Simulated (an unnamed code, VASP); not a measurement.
# One calculation of Li2B3, two programs

```xyz
5
Lattice="3.9371 0.0000 0.0000 -1.9685 3.4096 0.0000 0.0000 0.0000 4.6884" Properties=species:S:1:pos:R:3 pbc="T T T"
Li    1.9685    1.1365    3.5129
Li    1.9685    1.1365    1.1755
B     0.0000    0.0000    3.9119
B     0.0000    0.0000    0.7765
B     0.0000    0.0000    2.3442
```

Alike in both runs: functional PBE; k mesh 5 × 5 × 3; occupations gaussian, width 0.2 eV; no spin polarisation.

The unnamed code relaxed the structure, and its values are those at the end. VASP's run is a single point on that final structure, the one shown.

```csv
,VASP,unnamed code
version,VASP 6.6.1,unnamed code
potentials or method,"VASP PAW PBE potentials, release 64 (Li_sv, B)","scalar-relativistic, plane waves, PAW"
plane-wave cutoff (eV),750,420
valence electrons in the cell,15,15
```

The unnamed code gave:

- gap on the k mesh at the Fermi level (eV): none
- pressure (GPa): 0.1

Task: Estimate VASP's values.

Result: gap on the k mesh at the Fermi level (eV): none; pressure (GPa): 0.0.

A gap of «none» marks a metal or a gap that the smearing closes.

The k mesh is coarse, so the values compare programs but aren't converged.

Run times:

- unnamed code: 8.7 s of wall time on 1 thread of an Arm Neoverse V1, started by `dft run input.yaml --threads 1 --pin off --max-ram 2560MiB --backend cpu --events-out ev --progress --plain --runs-dir out`.

Each run was timed once on a shared host, so it is rough. The unnamed code's time covers its whole relaxation, of 8 steps. The unnamed code was a development build. These times show the scale of the cost.
